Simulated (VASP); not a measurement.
# Al15BN16 (a cell with a defect) in VASP: relaxation of the atoms with PBE

Aim: the relaxation of the atoms of Al15BN16 (a cell with a defect) with PBE.

All numbers are computed with VASP 6.6.1; they aren't measurements. Logs are shortened: lines on timing, memory, paths and dates and some standing lists are left out, and cuts for length are marked.

## (1) The cell of the first run

The cell holds a defect, 32 atoms: a = 6.260 Å, b = 6.260 Å, c = 10.035 Å, α = 90.00°, β = 90.00°, γ = 120.00°.

## (2) Relaxation of the atoms, PBE, collinear spin

Input file INCAR:

```
SYSTEM = Al15BN16
PREC = Accurate
ENCUT = 520
EDIFF = 1E-6
ISMEAR = 0
SIGMA = 0.01
LREAL = Auto
LASPH = .True.
NELM = 150
ALGO = Normal
ISIF = 2
LWAVE = .False.
LCHARG = .False.
ISPIN = 2
MAGMOM = 0 0 0 0 0 0 0 0 0 0 0 0 0 0 0 0 0.08 0.07 0.04 0.04 0.06 0.03 0.05 0.07 0.08 0.04 0.03 0.05 0.03 0.03 0.04 0.05
LORBIT = 11
NUPDOWN = 1.0
GGA = PE
IBRION = 2
NSW = 100
EDIFFG = -0.03
NELECT = 127.0
```

Input file KPOINTS:

```
Automatic mesh
0
Gamma
  1 1 1
  0.25 0.25 0.25
```

Input file POSCAR:

```
Al15BN16
1.0
    6.2595139100      0.0000000600      0.0000000000
   -3.1297570100      5.4208980300      0.0000000000
    0.0000000000      0.0000000000     10.0348065900
Al B N
15 1 16
Direct
    0.3333333300      0.1666666700      0.2496176900
    0.3333333300      0.1666666700      0.7496176900
    0.1666666700      0.3333333300      0.9996176900
    0.3333333300      0.6666666700      0.2496176900
    0.1666666700      0.8333333300      0.4996176900
    0.3333333300      0.6666666700      0.7496176900
    0.1666666700      0.8333333300      0.9996176900
    0.8333333300      0.1666666700      0.2496176900
    0.6666666700      0.3333333300      0.4996176900
    0.8333333300      0.1666666700      0.7496176900
    0.6666666700      0.3333333300      0.9996176900
    0.8333333300      0.6666666700      0.2496176900
    0.6666666700      0.8333333300      0.4996176900
    0.8333333300      0.6666666700      0.7496176900
    0.6666666700      0.8333333300      0.9996176900
    0.1666666700      0.3333333300      0.4996176900
    0.3333333300      0.1666666700      0.4403823100
    0.1666666700      0.3333333300      0.1903823100
    0.3333333300      0.1666666700      0.9403823100
    0.1666666700      0.3333333300      0.6903823100
    0.3333333300      0.6666666700      0.4403823100
    0.1666666700      0.8333333300      0.1903823100
    0.3333333300      0.6666666700      0.9403823100
    0.1666666700      0.8333333300      0.6903823100
    0.8333333300      0.1666666700      0.4403823100
    0.6666666700      0.3333333300      0.1903823100
    0.8333333300      0.1666666700      0.9403823100
    0.6666666700      0.3333333300      0.6903823100
    0.8333333300      0.6666666700      0.4403823100
    0.6666666700      0.8333333300      0.1903823100
    0.8333333300      0.6666666700      0.9403823100
    0.6666666700      0.8333333300      0.6903823100
```

Potentials or basis: VASP PAW PBE potentials, release 64 (Al, B, N).

Launch:

```bash
> cat potpaw_PBE.64/Al/POTCAR potpaw_PBE.64/B/POTCAR potpaw_PBE.64/N/POTCAR > POTCAR
> mpirun -np 1 vasp_std > vasp.out
```

OUTCAR:

```text
SYSTEM = Al15BN16
   PREC = Accurate
   ENCUT = 520
   EDIFF = 1E-6
   ISMEAR = 0
   LREAL = Auto
   LASPH = .True.
   NELM = 150
   ISIF = 2
   ISPIN = 2
   LORBIT = 11
   NUPDOWN = 1.0
   GGA = PE
   IBRION = 2
   NSW = 100
   EDIFFG = -0.03
   NELECT = 127.0

 ion  position               nearest neighbor table
   1  0.333  0.167  0.250-  18 1.90  26 1.90  22 1.90  17 1.91   3 3.09   9 3.09  11 3.09   5 3.09
                             7 3.09  12 3.13  12 3.13   8 3.13   8 3.13   4 3.13   4 3.13
   2  0.333  0.167  0.750-  20 1.90  28 1.90  24 1.90  19 1.91   3 3.09   9 3.09  11 3.09   5 3.09
                             7 3.09  14 3.13  14 3.13  10 3.13  10 3.13   6 3.13   6 3.13
   3  0.167  0.333  1.000-  19 1.90  27 1.90  23 1.90  18 1.91   1 3.09   2 3.09   8 3.09  10 3.09
                             4 3.09   6 3.09  15 3.13  15 3.13  11 3.13  11 3.13   7 3.13   7 3.13
   4  0.333  0.667  0.250-  22 1.90  30 1.90  18 1.90  21 1.91   5 3.09   7 3.09  13 3.09  15 3.09
                             3 3.09   8 3.13   8 3.13  12 3.13  12 3.13   1 3.13   1 3.13
   5  0.167  0.833  0.500-  21 1.90  29 1.90  17 1.90  24 1.91   4 3.09   6 3.09  12 3.09  14 3.09
                             1 3.09   2 3.09   9 3.13   9 3.13  13 3.13  13 3.13
   6  0.333  0.667  0.750-  24 1.90  32 1.90  20 1.90  23 1.91   5 3.09   7 3.09  13 3.09  15 3.09
                             3 3.09  10 3.13  10 3.13  14 3.13  14 3.13   2 3.13   2 3.13
   7  0.167  0.833  1.000-  23 1.90  31 1.90  19 1.90  22 1.91   4 3.09   6 3.09  12 3.09  14 3.09
                             1 3.09   2 3.09  11 3.13  11 3.13  15 3.13  15 3.13   3 3.13   3 3.13
   8  0.833  0.167  0.250-  26 1.90  18 1.90  30 1.90  25 1.91   9 3.09  11 3.09   3 3.09  13 3.09
                            15 3.09   4 3.13   4 3.13   1 3.13   1 3.13  12 3.13  12 3.13
   9  0.667  0.333  0.500-  25 1.90  17 1.90  29 1.90  28 1.91   8 3.09  10 3.09   1 3.09   2 3.09
[... 16 lines left out ...]
  19  0.333  0.167  0.940-   3 1.90  11 1.90   7 1.90   2 1.91
  20  0.167  0.333  0.690-   2 1.90  10 1.90   6 1.90  16 1.91
  21  0.333  0.667  0.440-   5 1.90  13 1.90  16 1.90   4 1.91
[... 9 lines left out ...]
  31  0.833  0.667  0.940-  15 1.90   7 1.90  11 1.90  14 1.91
  32  0.667  0.833  0.690-  14 1.90   6 1.90  10 1.90  13 1.91

  LATTYP: Found a hexagonal cell.
 ALAT       =     6.2595139100
 C/A-ratio  =     1.6031287308

  Lattice vectors:

 A1 = (   6.2595139100,   0.0000000600,   0.0000000000)
 A2 = (  -3.1297570100,   5.4208980300,   0.0000000000)
 A3 = (   0.0000000000,   0.0000000000,  10.0348065900)

Analysis of symmetry for initial positions (statically):
=====================================================================
 Subroutine PRICEL returns:
 Original cell was already a primitive cell.

 Routine SETGRP: Setting up the symmetry group for a
 hexagonal supercell.

 Subroutine GETGRP returns: Found  6 space group operations
 (whereof  2 operations were pure point group operations)
 out of a pool of 24 trial point group operations.

The static configuration has the point symmetry C_1h.
 The point group associated with its full space group is C_3v.

Analysis of symmetry for dynamics (positions and initial velocities):
=====================================================================
 Subroutine PRICEL returns:
 Original cell was already a primitive cell.

 Routine SETGRP: Setting up the symmetry group for a
 hexagonal supercell.

 Subroutine GETGRP returns: Found  6 space group operations
 (whereof  2 operations were pure point group operations)
 out of a pool of 24 trial point group operations.

The dynamic configuration has the point symmetry C_1h.
 The point group associated with its full space group is C_3v.

Analysis of structural, dynamic, and magnetic symmetry:
=====================================================================
 Subroutine PRICEL returns:
 Original cell was already a primitive cell.

 Routine SETGRP: Setting up the symmetry group for a
 hexagonal supercell.

 Subroutine GETGRP returns: Found  1 space group operations
 (whereof  1 operations were pure point group operations)
 out of a pool of 24 trial point group operations.

The overall configuration has the point symmetry C_1 .

 Subroutine INISYM returns: Found  1 space group operations
 (whereof  1 operations are pure point group operations),
 and found     1 'primitive' translations

[... 138 lines left out ...]
   NSW    =    100    number of steps for IOM
   IBRION =      2    ionic relax: 0-MD 1-quasi-New 2-CG
   NFREE  =      1    steps in history (QN), initial steepest desc. (CG)
   ISIF   =      2    stress and relaxation
   ISYM   =      2    0-nonsym 1-usesym 2-fastsym
   POTIM  = 0.5000    time-step for ionic-motion
   TEBEG  =    0.0;   TEEND  =   0.0 temperature during run
   PSTRESS=    0.0 pullay stress
   NELECT =     127.0000    total number of electrons
   NUPDOWN=       1.0000    fix difference up-down
   EMIN   =  10.00;   EMAX   =-10.00  energy-range for DOS
   EFERMI =   0.00;   METHOD = LEGACY
   ISMEAR =     0;   SIGMA  =   0.01  broadening in eV -4-tet -1-fermi 0-gaus
   EFERMI_NEDOS =   21; number of points for ismear=-14 and -15
   IALGO  =     38    algorithm
   IMIX   =      4    mixing-type and parameters
     AMIX     =   0.40;   BMIX     =  1.00
     AMIX_MAG =   1.60;   BMIX_MAG =  1.00
  volume/ion in A,a.u.               =      10.64        71.81
  Fermi-wavevector in a.u.,A,eV,Ry     =   1.178426  2.226903 18.894257  1.388689
  Thomas-Fermi vector in A             =   2.314755
   LORBIT       =     11    0 simple, 1 ext, 2 COOP (PROOUT), +10 PAW based schemes
   GGA     = PE    functional components
   LHFCALC =     F    Hartree Fock is set to
   AEXX    =    0.0000 exact exchange contribution
   IVDW    =     0    specifies the selected vdW correction
   LEPSILON=     F    determine dielectric tensor
   LRPA    =     F    only Hartree local field effects (RPA)
 conjugate gradient relaxation of ions
 spin polarized calculation
 Gauss-broadening in eV      SIGMA  =   0.01
  energy-cutoff  :      520.00
  volume of cell :      340.50
 maximum number of plane-waves:      9148
 NGX is ok and might be reduce to    48

--------------------------------------- Ionic step        1  -------------------------------------------

 number of electron     126.9999983 magnetization       0.9999651

 Free energy of the ion-electron system (eV)
  ---------------------------------------------------
  ext. energy  EPLUGINS =         0.00000000
  ---------------------------------------------------
  free energy    TOTEN  =      -245.88688082 eV

  energy without entropy =     -245.88688082  energy(sigma->0) =     -245.88688082

------------------------ aborting loop because EDIFF is reached ----------------------------------------

  FORCE on cell =-STRESS in cart. coord.  units (eV):
  Direction    XX          YY          ZZ          XY          YZ          ZX
  --------------------------------------------------------------------------------------
  -------------------------------------------------------------------------------------
  Total      -21.5277034    -21.5277475    -15.2705956      0.0000098      0.0000119     -0.0000036
  in kB     -101.2948645   -101.2950719    -71.8531319      0.0000460      0.0000558     -0.0000169
  external PRESSURE =     -91.4810228 kB  Pullay stress =       0.0000000 kB
[... 179 lines left out ...]
  FREE ENERGIE OF THE ION-ELECTRON SYSTEM (eV)
  ---------------------------------------------------
  free  energy   TOTEN  =      -247.0193110201 eV

  energy  without entropy=     -247.0193110201  energy(sigma->0) =     -247.01931102

[... ionic steps 4 to 9 ...]

--------------------------------------- Ionic step       10  -------------------------------------------

 number of electron     126.9999997 magnetization       1.0000000

------------------------ aborting loop because EDIFF is reached ----------------------------------------
[... 127 lines left out ...]
--------------------------------------- Ionic step       12  -------------------------------------------

 number of electron     126.9999997 magnetization       1.0000000

 Free energy of the ion-electron system (eV)
  ---------------------------------------------------
  ext. energy  EPLUGINS =         0.00000000
  ---------------------------------------------------
  free energy    TOTEN  =      -247.14186462 eV

  energy without entropy =     -247.14186462  energy(sigma->0) =     -247.14186462

 E-fermi :   5.2171     XC(G=0): -10.7669

 val. band max:        5.2464665338   @ k =   0.5000  -0.2500   0.2500
 cond. band min:       5.4015299319   @ k =  -0.2500  -0.2500   0.2500
 fundamental gap:      0.1550633981
 Fermi energy:         5.2999681823

 spin component 1

 k-point     1 :       0.2500    0.2500    0.2500
  band No.  band energies     occupation
      1      -9.0045      1.00000
      2      -8.5251      1.00000
      3      -8.3131      1.00000
      4      -8.1593      1.00000
      5      -7.9448      1.00000
      6      -7.8339      1.00000
[... 457 lines left out ...]
     74      12.4363      0.00000
     75      12.6571      0.00000
 Fermi energy:         5.2170984411

 spin component 2

 k-point     1 :       0.2500    0.2500    0.2500
  band No.  band energies     occupation
      1      -8.9269      1.00000
      2      -8.4600      1.00000
      3      -8.2445      1.00000
      4      -8.0894      1.00000
      5      -7.8745      1.00000
      6      -7.7699      1.00000
[... 457 lines left out ...]
     74      12.4641      0.00000
     75      12.6801      0.00000
 [bands above 75 left out]

------------------------ aborting loop because EDIFF is reached ----------------------------------------

  FORCE on cell =-STRESS in cart. coord.  units (eV):
  Direction    XX          YY          ZZ          XY          YZ          ZX
  --------------------------------------------------------------------------------------
  -------------------------------------------------------------------------------------
  Total      -23.9748864    -23.9748768    -19.6851336      0.0000071     -0.0000004      0.0000009
  in kB     -112.8096587   -112.8096134    -92.6249726      0.0000334     -0.0000021      0.0000044
  external PRESSURE =    -106.0814149 kB  Pullay stress =       0.0000000 kB
[... 47 lines left out ...]
  FREE ENERGIE OF THE ION-ELECTRON SYSTEM (eV)
  ---------------------------------------------------
  free  energy   TOTEN  =      -247.1418646244 eV

  energy  without entropy=     -247.1418646244  energy(sigma->0) =     -247.14186462

 reached required accuracy - stopping structural energy minimisation

 total charge

# of ion       s       p       d       tot
------------------------------------------
    1        0.370   0.415   0.000   0.785
    2        0.368   0.414   0.000   0.782
    3        0.372   0.423   0.000   0.795
    4        0.370   0.415   0.000   0.785
    5        0.370   0.406   0.000   0.776
    6        0.368   0.414   0.000   0.782
[... 24 lines left out ...]
   31        1.231   2.589   0.000   3.820
   32        1.233   2.599   0.000   3.832
--------------------------------------------------
tot         25.825  48.362   0.000  74.186

 magnetization (x)

# of ion       s       p       d       tot
------------------------------------------
    1       -0.001   0.002   0.000   0.001
    2       -0.001   0.001   0.000   0.000
    3       -0.001   0.004   0.000   0.003
    4       -0.001   0.002   0.000   0.001
    5       -0.001   0.001   0.000  -0.000
    6       -0.001   0.001   0.000   0.000
[... 24 lines left out ...]
   31        0.001   0.037   0.000   0.038
   32        0.001   0.048   0.000   0.049
--------------------------------------------------
tot          0.001   0.719   0.000   0.720
```

Run time: 79 min. Hardware: 1 thread of Oxide Virtual Turin-like, shared host; peak memory 0.69 GiB.

Results:

| Quantity | Value |
| --- | --- |
| Free energy | -247.1419 eV |
| Energy gained by relaxing | 39.2 meV/atom |
| Ionic steps | 12 |
| Largest force after relaxing | 0.022 eV/Å |
| Net moment | 1.00 μB per cell |
| Site moments | Al +0.00, -0.00 (each value once); B -0.00; N +0.07, +0.06, +0.03, +0.04, +0.05 (each value once) μB |
| Valence electrons inside the program's atomic spheres | Al 0.79, 0.78, 0.80 (each value once); B 1.60; N 3.73, 3.83, 3.81, 3.79, 3.85, 3.82 (each value once) |

Forces on the atoms (eV/Å):
```
Al  -0.002  0.001  0.002
Al   0.008 -0.004  0.003
Al   0.000  0.000  0.001
Al   0.000 -0.002  0.002
Al   0.002  0.001  0.011
Al   0.000  0.009  0.003
Al   0.008  0.004 -0.004
Al   0.002  0.001  0.002
Al   0.000 -0.002  0.011
Al  -0.008 -0.004  0.003
Al   0.000 -0.009 -0.004
Al   0.000  0.000 -0.022
Al  -0.002  0.001  0.011
Al   0.000  0.000 -0.007
Al  -0.008  0.004 -0.004
B    0.000  0.000 -0.007
N    0.000  0.000 -0.001
N    0.000  0.000 -0.011
N   -0.001  0.000  0.002
N    0.000  0.000  0.005
N    0.000  0.000 -0.001
N    0.003  0.002  0.005
N    0.000 -0.001  0.002
N    0.000  0.000 -0.003
N    0.000  0.000 -0.001
N    0.000 -0.004  0.005
N    0.001  0.000  0.002
N    0.000  0.000 -0.003
N    0.000  0.000 -0.014
N   -0.003  0.002  0.005
N    0.000  0.000  0.012
N    0.000  0.000 -0.003
```

The path:
| step | energy change (eV) | largest force (eV/Å) | pressure (GPa) |
| --- | --- | --- | --- |
| 1 | 0.0000 | 2.6217 | -9.15 |
| 2 | -0.9927 | 1.1313 | -10.25 |
| 3 | -1.1324 | 0.5700 | -10.37 |
| 4 | -1.2144 | 0.3214 | -10.60 |
| 5 | -1.2144 | 0.3231 | -10.61 |
| 6 | -1.2461 | 0.1442 | -10.61 |
| 7 | -1.2481 | 0.1609 | -10.59 |
| 8 | -1.2536 | 0.0998 | -10.60 |
| 9 | -1.2537 | 0.0876 | -10.60 |
| 10 | -1.2547 | 0.0501 | -10.60 |
| 11 | -1.2547 | 0.0525 | -10.60 |
| 12 | -1.2550 | 0.0217 | -10.61 |

Final structure:
```
Al B N
1.0
     6.25951    0.00000    0.00000
    -3.12976    5.42090    0.00000
     0.00000    0.00000   10.03481
Al B N
15 1 16
Direct
  0.33068 0.16932 0.25357
  0.33179 0.16821 0.74353
  0.16667 0.33333 0.99832
  0.33068 0.66137 0.25357
  0.16108 0.83054 0.50035
  0.33179 0.66358 0.74353
  0.16858 0.83429 0.99940
  0.83863 0.16932 0.25357
  0.66946 0.33892 0.50035
  0.83642 0.16821 0.74353
  0.66571 0.33142 0.99940
  0.83333 0.66667 0.24981
  0.66946 0.83054 0.50035
  0.83333 0.66667 0.75105
  0.66571 0.83429 0.99940
  0.16667 0.33333 0.50495
  0.31692 0.18308 0.44870
  0.16667 0.33333 0.18938
  0.33245 0.16755 0.93655
  0.16667 0.33333 0.66873
  0.31692 0.63385 0.44870
  0.16952 0.83476 0.19337
  0.33245 0.66491 0.93655
  0.16541 0.83271 0.68987
  0.86615 0.18308 0.44870
  0.66524 0.33048 0.19337
  0.83509 0.16755 0.93655
  0.66729 0.33459 0.68987
  0.83333 0.66667 0.43955
  0.66524 0.83476 0.19337
  0.83333 0.66667 0.94216
  0.66729 0.83271 0.68987
```

Caveat: the k points lie up to 0.58 Å⁻¹ apart; the cell carries a net charge on a neutralising background, which shifts energy and pressure; the cell is charged against a uniform background, so pressure and absolute levels hang on convention; the total moment is fixed, so each spin has its own Fermi level and the state may be an excited one.
